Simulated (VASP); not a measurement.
# Mn (P6_3/mmc) in VASP: further runs

Runs on Mn. Level: PBEsol. Tasks: single point.

All numbers are computed with VASP 6.6.1; they aren't measurements. Logs are shortened: lines on timing, memory, paths and dates and some standing lists are left out, and cuts for length are marked.

**1. The cell of the first run**

Symmetry: P6_3/mmc, No. 194, hexagonal system. The conventional cell has a = 2.484 Å, b = 2.484 Å, c = 4.026 Å, α = 90.00°, β = 90.00°, γ = 120.00°. Mn (site symmetry -6m2) has 12 Mn at 2.47 to 2.48 Å within 3.3 Å.

This isn't the form of Mn at room conditions, which is a 58-atom cubic cell.

**2. Single point, PBEsol, collinear spin, ferromagnetic start**

INCAR reads:

```
SYSTEM = Mn
PREC     = Accurate       ! precision mode
ENCUT    = 520            ! plane-wave cutoff, eV
EDIFF    = 1E-6           ! SCF threshold, eV
ISMEAR   = 0              ! smearing method
SIGMA    = 0.25           ! smearing width, eV
LREAL    = .FALSE.        ! projectors in reciprocal space
LASPH    = .TRUE.         ! aspherical terms in the spheres
NELM     = 150            ! most SCF steps
ALGO     = Normal         ! electronic algorithm
ISIF     = 2              ! what is computed and relaxed
LWAVE    = .FALSE.        ! write WAVECAR
LCHARG   = .FALSE.        ! write CHGCAR
ISPIN    = 2              ! spin polarisation
MAGMOM   = 4 4            ! initial moments
LORBIT   = 11             ! projections on sites
LMAXMIX  = 4              ! l up to which the mixer works
GGA      = PS             ! functional
NBANDS   = 24             ! bands
```

KPOINTS reads:

```
regular mesh
0
G
  13 13 7
  0 0 0
```

POSCAR reads:

```
Mn
1.0
    2.4836460000      0.0000000000      0.0000000000
   -1.2418230000      2.1509000000      0.0000000000
    0.0000000000      0.0000000000      4.0261950000
Mn
2
Direct
    0.6666666667      0.3333333333      0.7500000000
    0.3333333333      0.6666666667      0.2500000000
```

Potentials or basis: VASP PAW PBE potentials, release 64 (Mn_pv).

Started as:

```console
cat potpaw_PBE.64/Mn_pv/POTCAR > POTCAR
mpirun -np 1 vasp_std > vasp.out
```

OUTCAR:

```text
SYSTEM = Mn
   PREC = Accurate
   ENCUT = 520
   EDIFF = 1E-6
   ISMEAR = 0
   LREAL = .FALSE.
   LASPH = .TRUE.
   NELM = 150
   ISIF = 2
   ISPIN = 2
   LORBIT = 11
   GGA = PS

 ion  position               nearest neighbor table
   1  0.667  0.333  0.750-   2 2.47   2 2.47   2 2.47   2 2.47   2 2.47   2 2.47
   2  0.333  0.667  0.250-   1 2.47   1 2.47   1 2.47   1 2.47   1 2.47   1 2.47

  LATTYP: Found a hexagonal cell.
 ALAT       =     2.4836460000
 C/A-ratio  =     1.6210824731

  Lattice vectors:

 A1 = (   2.4836460000,   0.0000000000,   0.0000000000)
 A2 = (  -1.2418230000,   2.1509000000,   0.0000000000)
 A3 = (   0.0000000000,   0.0000000000,   4.0261950000)

Analysis of symmetry for initial positions (statically):
=====================================================================
 Subroutine PRICEL returns:
 Original cell was already a primitive cell.

 Routine SETGRP: Setting up the symmetry group for a
 hexagonal supercell.

 Subroutine GETGRP returns: Found 24 space group operations
 (whereof 12 operations were pure point group operations)
 out of a pool of 24 trial point group operations.

The static configuration has the point symmetry D_3d.
 The point group associated with its full space group is D_6h.

Analysis of symmetry for dynamics (positions and initial velocities):
=====================================================================
 Subroutine PRICEL returns:
 Original cell was already a primitive cell.

 Routine SETGRP: Setting up the symmetry group for a
 hexagonal supercell.

 Subroutine GETGRP returns: Found 24 space group operations
 (whereof 12 operations were pure point group operations)
 out of a pool of 24 trial point group operations.

The dynamic configuration has the point symmetry D_3d.
 The point group associated with its full space group is D_6h.

Analysis of structural, dynamic, and magnetic symmetry:
=====================================================================
 Subroutine PRICEL returns:
 Original cell was already a primitive cell.

 Routine SETGRP: Setting up the symmetry group for a
 hexagonal supercell.

 Subroutine GETGRP returns: Found 24 space group operations
 (whereof 12 operations were pure point group operations)
 out of a pool of 24 trial point group operations.

The overall configuration has the point symmetry D_3d.
 The point group associated with its full space group is D_6h.

 Subroutine INISYM returns: Found 24 space group operations
 (whereof 12 operations are pure point group operations),
 and found     1 'primitive' translations

----------------------------------------------------------------------------------------

                                     Primitive cell

  volume of cell :      21.5082

  direct lattice vectors                    reciprocal lattice vectors
     2.483646000  0.000000000  0.000000000     0.402633870  0.232460830  0.000000000
    -1.241823000  2.150900000  0.000000000     0.000000000  0.464921661  0.000000000
     0.000000000  0.000000000  4.026195000     0.000000000  0.000000000  0.248373464

  length of vectors
     2.483646000  2.483645541  4.026195000     0.464921575  0.464921661  0.248373464

  position of ions in fractional coordinates (direct lattice)
     0.666666667  0.333333333  0.750000000
     0.333333333  0.666666667  0.250000000

  ion indices of the primitive-cell ions
   primitive index   ion index
                 1           1
                 2           2

----------------------------------------------------------------------------------------

 KPOINTS: regular mesh

Automatic generation of k-mesh.
 Grid dimensions read from file:
 generate k-points for:   13   13    7

 Generating k-lattice:

  Cartesian coordinates                     Fractional coordinates (reciprocal lattice)
     0.030971836  0.017881602  0.000000000     0.076923077  0.000000000  0.000000000
     0.000000000  0.035763205  0.000000000     0.000000000  0.076923077  0.000000000
     0.000000000  0.000000000  0.035481923     0.000000000  0.000000000  0.142857143

  Length of vectors
     0.035763198  0.035763205  0.035481923

  Shift w.r.t. Gamma in fractional coordinates (k-lattice)
     0.000000000  0.000000000  0.000000000

 Subroutine IBZKPT returns following result:
 ===========================================

 Found     84 irreducible k-points:

 Following reciprocal coordinates:
            Coordinates               Weight
  0.000000  0.000000  0.000000      1.000000
  0.076923 -0.000000  0.000000      6.000000
  0.153846 -0.000000  0.000000      6.000000
  0.230769 -0.000000  0.000000      6.000000
  0.307692 -0.000000  0.000000      6.000000
  0.384615 -0.000000  0.000000      6.000000
[... 16 lines left out ...]
  0.076923 -0.000000  0.142857     12.000000
  0.153846 -0.000000  0.142857     12.000000
 [... further k-points ...]
   k-points           NKPTS =     84   k-points in BZ     NKDIM =     84   number of bands    NBANDS=     24
   number of dos      NEDOS =    301   number of ions     NIONS =      2
   total plane-waves  NPLWV =   9720
   dimension x,y,z NGX =    18 NGY =   18 NGZ =   30
   dimension x,y,z NGXF=    36 NGYF=   36 NGZF=   60
   ions per type =               2
   NGX,Y,Z   is equivalent  to a cutoff of  12.05, 12.05, 12.39 a.u.
   NGXF,Y,Z  is equivalent  to a cutoff of  24.10, 24.10, 24.77 a.u.
 SYSTEM =  Mn
   PREC   = accura    normal or accurate (medium, high low for compatibility)
   ISTART =      0    job   : 0-new  1-cont  2-samecut
   ICHARG =      2    charge: 1-file 2-atom 10-const
   ISPIN  =      2    spin polarized calculation?
   LNONCOLLINEAR =      F non collinear calculations
   LSORBIT =      F    spin-orbit coupling
   LASPH  =      T    aspherical Exc in radial PAW
   ENCUT  =  520.0 eV  38.22 Ry    6.18 a.u.   4.62  4.62  7.49*2*pi/ulx,y,z
   NELM   =    150;   NELMIN=  2; NELMDL= -5     # of ELM steps
   EDIFF  = 0.1E-05   stopping-criterion for ELM
   LREAL  =      F    real-space projection
   EDIFFG = 0.1E-04   stopping-criterion for IOM
   NSW    =      0    number of steps for IOM
   IBRION =     -1    ionic relax: 0-MD 1-quasi-New 2-CG
   NFREE  =      0    steps in history (QN), initial steepest desc. (CG)
   ISIF   =      2    stress and relaxation
   ISYM   =      2    0-nonsym 1-usesym 2-fastsym
   POTIM  = 0.5000    time-step for ionic-motion
   TEBEG  =    0.0;   TEEND  =   0.0 temperature during run
   PSTRESS=    0.0 pullay stress
   NELECT =      26.0000    total number of electrons
   NUPDOWN=      -1.0000    fix difference up-down
   EMIN   =  10.00;   EMAX   =-10.00  energy-range for DOS
   EFERMI =   0.00;   METHOD = LEGACY
   ISMEAR =     0;   SIGMA  =   0.25  broadening in eV -4-tet -1-fermi 0-gaus
   EFERMI_NEDOS =   21; number of points for ismear=-14 and -15
   IALGO  =     38    algorithm
   IMIX   =      4    mixing-type and parameters
     AMIX     =   0.40;   BMIX     =  1.00
     AMIX_MAG =   1.60;   BMIX_MAG =  1.00
  volume/ion in A,a.u.               =      10.75        72.57
  Fermi-wavevector in a.u.,A,eV,Ry     =   1.743938  3.295565 41.379667  3.041320
  Thomas-Fermi vector in A             =   2.815914
   LORBIT       =     11    0 simple, 1 ext, 2 COOP (PROOUT), +10 PAW based schemes
   GGA     = PS    functional components
   LHFCALC =     F    Hartree Fock is set to
   AEXX    =    0.0000 exact exchange contribution
   IVDW    =     0    specifies the selected vdW correction
   LEPSILON=     F    determine dielectric tensor
   LRPA    =     F    only Hartree local field effects (RPA)
 spin polarized calculation
 Gauss-broadening in eV      SIGMA  =   0.25
  energy-cutoff  :      520.00
  volume of cell :       21.51
 maximum number of plane-waves:       590
   NGX =  9   NGY =  9   NGZ = 15

 number of electron      26.0000029 magnetization      -0.0009288

 number of electron      26.0000029 magnetization       0.0003253

 Free energy of the ion-electron system (eV)
  ---------------------------------------------------
  ext. energy  EPLUGINS =         0.00000000
  ---------------------------------------------------
  free energy    TOTEN  =       -19.42682219 eV

  energy without entropy =      -19.34114014  energy(sigma->0) =      -19.38398116

 E-fermi :  10.1965     XC(G=0): -14.1829

 val. band max:       10.1780159872   @ k =   0.1538  -0.0000   0.0000
 cond. band min:      10.2175614852   @ k =   0.1538   0.1538   0.0000
 fundamental gap:      0.0395454980
 Fermi energy:        10.1964653897

 spin component 1

 k-point     1 :       0.0000    0.0000    0.0000
  band No.  band energies     occupation
      1     -37.9264      1.00000
      2     -37.2621      1.00000
      3     -37.2621      1.00000
      4     -37.1576      1.00000
      5     -37.1576      1.00000
      6     -37.1472      1.00000
[... 16 lines left out ...]
     23      36.5359      0.00000
     24      36.5359      0.00000

 k-point     2 :       0.0769   -0.0000    0.0000
  band No.  band energies     occupation
      1     -37.9115      1.00000
      2     -37.2948      1.00000
      3     -37.2726      1.00000
      4     -37.1916      1.00000
      5     -37.1625      1.00000
      6     -37.1528      1.00000
[... 16 lines left out ...]
     23      34.5247      0.00000
     24      35.9007      0.00000

 k-point     3 :       0.1538   -0.0000    0.0000
  band No.  band energies     occupation
      1     -37.8688      1.00000
      2     -37.3860      1.00000
      3     -37.3009      1.00000
      4     -37.2844      1.00000
      5     -37.1766      1.00000
      6     -37.1696      1.00000
[... 16 lines left out ...]
     23      34.0200      0.00000
     24      34.6379      0.00000
[... 514 lines left out ...]
 k-point    23 :       0.0769   -0.0000    0.1429
  band No.  band energies     occupation
      1     -37.8760      1.00000
      2     -37.2889      1.00000
      3     -37.2672      1.00000
      4     -37.2181      1.00000
      5     -37.1701      1.00000
      6     -37.1680      1.00000
[... 16 lines left out ...]
     23      34.6661      0.00000
     24      35.2920      0.00000

 k-point    24 :       0.1538   -0.0000    0.1429
  band No.  band energies     occupation
      1     -37.8394      1.00000
      2     -37.3773      1.00000
      3     -37.3086      1.00000
      4     -37.2948      1.00000
      5     -37.1852      1.00000
      6     -37.1828      1.00000
[... 16 lines left out ...]
     23      33.6276      0.00000
     24      34.0296      0.00000

 [... further k-points ...]

 spin component 2

 k-point     1 :       0.0000    0.0000    0.0000
  band No.  band energies     occupation
      1     -37.9262      1.00000
      2     -37.2619      1.00000
      3     -37.2619      1.00000
      4     -37.1575      1.00000
      5     -37.1575      1.00000
      6     -37.1471      1.00000
[... 16 lines left out ...]
     23      36.5360      0.00000
     24      36.5360      0.00000

 k-point     2 :       0.0769   -0.0000    0.0000
  band No.  band energies     occupation
      1     -37.9114      1.00000
      2     -37.2947      1.00000
      3     -37.2724      1.00000
      4     -37.1915      1.00000
      5     -37.1624      1.00000
      6     -37.1526      1.00000
[... 16 lines left out ...]
     23      34.5248      0.00000
     24      35.9007      0.00000

 k-point     3 :       0.1538   -0.0000    0.0000
  band No.  band energies     occupation
      1     -37.8686      1.00000
      2     -37.3858      1.00000
      3     -37.3008      1.00000
      4     -37.2843      1.00000
      5     -37.1765      1.00000
      6     -37.1695      1.00000
[... 16 lines left out ...]
     23      34.0201      0.00000
     24      34.6379      0.00000
[... 514 lines left out ...]
 k-point    23 :       0.0769   -0.0000    0.1429
  band No.  band energies     occupation
      1     -37.8759      1.00000
      2     -37.2887      1.00000
      3     -37.2670      1.00000
      4     -37.2180      1.00000
      5     -37.1699      1.00000
      6     -37.1678      1.00000
[... 16 lines left out ...]
     23      34.6662      0.00000
     24      35.2921      0.00000

 k-point    24 :       0.1538   -0.0000    0.1429
  band No.  band energies     occupation
      1     -37.8393      1.00000
      2     -37.3772      1.00000
      3     -37.3085      1.00000
      4     -37.2947      1.00000
      5     -37.1851      1.00000
      6     -37.1827      1.00000
[... 16 lines left out ...]
     23      33.6276      0.00000
     24      34.0297      0.00000

 [... further k-points ...]
[... 5 lines left out ...]
  --------------------------------------------------------------------------------------
  -------------------------------------------------------------------------------------
  Total       -1.4865045     -1.4865038     -1.6463898      0.0000000      0.0000000      0.0000000
  in kB     -110.7317302   -110.7316757   -122.6418075      0.0000000      0.0000000      0.0000000
  external PRESSURE =    -114.7017378 kB  Pullay stress =       0.0000000 kB

 VOLUME and BASIS-vectors are now :
 -----------------------------------------------------------------------------
  energy-cutoff  :      520.00
  volume of cell :       21.51
      direct lattice vectors                 reciprocal lattice vectors
     2.483646000  0.000000000  0.000000000     0.402633870  0.232460830  0.000000000
    -1.241823000  2.150900000  0.000000000     0.000000000  0.464921661  0.000000000
     0.000000000  0.000000000  4.026195000     0.000000000  0.000000000  0.248373464

 POSITION                                       TOTAL-FORCE (eV/Angst)
 -----------------------------------------------------------------------------------
      1.24182      0.71697      3.01965        -0.000000      0.000000      0.000000
     -0.00000      1.43393      1.00655         0.000000     -0.000000      0.000000
 -----------------------------------------------------------------------------------
    total drift:                               -0.000000      0.000000     -0.000000

  FREE ENERGIE OF THE ION-ELECTRON SYSTEM (eV)
  ---------------------------------------------------
  free  energy   TOTEN  =       -19.4268221850 eV

  energy  without entropy=      -19.3411401407  energy(sigma->0) =      -19.38398116

 total charge

# of ion       s       p       d       tot
------------------------------------------
    1        0.429   6.404   5.157  11.990
    2        0.429   6.404   5.157  11.990
--------------------------------------------------
tot          0.858  12.807  10.314  23.979

 magnetization (x)

# of ion       s       p       d       tot
------------------------------------------
    1        0.000   0.000   0.000   0.000
    2        0.000   0.000   0.000   0.000
--------------------------------------------------
tot          0.000   0.000   0.000   0.000
```

It took 39 s on 1 thread of AMD EPYC 9R45 (Zen 5), shared host; peak memory 0.15 GiB.

What came out:

```yaml
Free_energy: -19.4268 eV
Pressure: -11.5 GPa
Band_gap_on_the_k_mesh: zero (filled and empty bands overlap)
Net_moment: 0.00 μB per cell
Valence_electrons_inside_the_program's_atomic_spheres: Mn 11.99
```

Caveat: the cell stands under tension; so wide a smearing shifts energies and pressures; the moments typed at the start vanished in this run; the PAW data sets were made with another functional, which shifts forces and pressure a little.

(Continued in part 2 of 2.)

The gap in the log of VASP goes by the Fermi energy; the results here count the filled bands.